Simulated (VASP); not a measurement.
A run of VASP 6.6.1:

File INCAR:

```
  PREC = Accurate
  ENCUT = 520
  EDIFF = 1E-6
  ISMEAR = -1
  SIGMA = 0.03
  LREAL = F
  LASPH = T
  NELM = 150
  ALGO = Normal
  ISIF = 2
  LWAVE = F
  LCHARG = F
  MAGMOM = 0 0 0 0 0 0
  LORBIT = 11
  LSORBIT = T
  GGA_COMPAT = F
  LORBMOM = T
  GGA = PE
  NBANDS = 32
```

The input KPOINTS:

```
regular mesh
0
Gamma
  10 10 10
```

The input POSCAR:

```
BiAs
1.0
    0.0000000000      3.3528526290      3.3528526290
    3.3528526290      0.0000000000      3.3528526290
    3.3528526290      3.3528526290      0.0000000000
Bi As
1 1
Direct
    0.0000000000      0.0000000000      0.0000000000
    0.2500000000      0.2500000000      0.2500000000
```

Potentials or basis: VASP PAW PBE potentials, release 64 (Bi_d, As).

Launch:

```bash
$ cat potpaw_PBE.64/Bi_d/POTCAR potpaw_PBE.64/As/POTCAR > POTCAR
$ mpirun -np 1 vasp_ncl > vasp.out
```

Hardware: 1 thread of Intel(R) Xeon(R) Processor (Emerald Rapids), with other jobs on the host.

**Question.** How long does it take, and how much memory?

**Answer.** Wall time 9.5 min on 1 thread of Intel(R) Xeon(R) Processor (Emerald Rapids), on a shared host, peak memory 0.55 GiB. Counts: scf iterations 14, k points 73.
